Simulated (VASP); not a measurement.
Here is a VASP 6.6.1 calculation.

Contents of INCAR:

```
PREC     = Accurate       # precision mode
ENCUT    = 400            # plane-wave cutoff, eV
EDIFF    = 1E-6           # SCF threshold, eV
ISMEAR   = 0              # smearing method
SIGMA    = 0.04           # smearing width, eV
LREAL    = F              # projectors in reciprocal space
LASPH    = T              # aspherical terms in the spheres
NELM     = 120            # most SCF steps
ALGO     = Normal         # electronic algorithm
ISIF     = 2              # what is computed and relaxed
LWAVE    = F              # write WAVECAR
LCHARG   = F              # write CHGCAR
LDIPOL   = T            
IDIPOL   = 3            
DIPOL    = 0.5 0.5 0.625
GGA      = PE             # functional
NBANDS   = 18             # bands
GGA_COMPAT= F            
NELMDL   = -8
```

The input KPOINTS:

```
Automatic mesh
0
Gamma
  12 12 1
```

The input POSCAR:

```
PtS2
1.0
    3.5821244920      0.0000000000      0.0000000000
   -1.7910622460      3.1022108095      0.0000000000
    0.0000000000      0.0000000000     23.5400000000
S Pt
2 1
Direct
    0.0000000000      0.0000000000      0.5731656820
    0.3333333333      0.6666666667      0.6764250931
    0.6666666667      0.3333333333      0.6246794288
```

Potentials or basis: VASP PAW PBE potentials, release 64 (S, Pt).

Run with:

```sh
$ cat potpaw_PBE.64/S/POTCAR potpaw_PBE.64/Pt/POTCAR > POTCAR
$ mpirun -np 1 vasp_std > vasp.out
```

Problem. Estimate the band gap on the k mesh.

Solution. 1.76 eV (least direct gap 1.90 eV).

Problem. Predict the largest force.

Solution. 0.101 eV/Å.

Forces on the atoms (eV/Å):
```
S    0.000  0.000 -0.101
S    0.000  0.000  0.051
Pt   0.000  0.000  0.050
```

Caveat: spin-orbit coupling is left out, which moves the levels of the heavy elements.

The PBE single point behind this (3 atoms in its input) took 78 s of wall time on one MPI rank of Intel Xeon 8481C. The host was shared with other jobs, which can slow a run.
